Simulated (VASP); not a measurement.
Set up this calculation in VASP 6.6.1, as the native input.

- Task: single point
- Functional: PBE
- Potentials or basis: VASP PAW PBE potentials, release 64 (Sr_sv, Re)
- Cutoff: 520 eV
- k mesh: 4 × 4 × 4
- Occupations: gaussian, width 0.1 eV
- Spin: no spin polarisation
- Dipole correction: no
- Further INCAR settings: ALGO = Fast; EDIFF = 1e-07; NBANDS = 26

The structure of Sr3Re lies in POSCAR:

```
Sr3Re
1.0
    5.0546819719      0.0000000000      0.0000000000
    0.0000000000      5.0546819719      0.0000000000
    0.0000000000      0.0000000000      5.0546819719
Sr Re
3 1
Direct
    0.0000000000      0.5000000000      0.5000000000
    0.5000000000      0.0000000000      0.5000000000
    0.5000000000      0.5000000000      0.0000000000
    0.0000000000      0.0000000000      0.0000000000
```

These files were run (other wordings do the same):

INCAR

```
SYSTEM = Sr3Re
ALGO = Fast ; EDIFF = 1E-7
ENCUT = 520 ; GGA = PE
ISIF = 2 ; ISMEAR = 0
LASPH = .TRUE. ; LCHARG = .FALSE.
LREAL = .FALSE. ; LWAVE = .FALSE.
NBANDS = 26 ; NELM = 80
PREC = Accurate ; SIGMA = 0.1
```

KPOINTS

```
k-points
0
G
  4 4 4
  0 0 0
```

Potentials or basis: VASP PAW PBE potentials, release 64 (Sr_sv, Re).

The run is started by

```bash
$ cat potpaw_PBE.64/Sr_sv/POTCAR potpaw_PBE.64/Re/POTCAR > POTCAR
$ mpirun -np 1 vasp_std > vasp.out
```

Results of the run:

* Pressure: 0.2 GPa
* Band gap on the k mesh: zero (an odd number of electrons rules out a gap without spin polarisation)

Caveat: spin-orbit coupling is left out, which moves the levels of the heavy elements.

It took 76 s on 1 thread of Intel(R) Xeon(R) 6975P-C (Granite Rapids), on a shared host, peak memory 0.25 GiB.
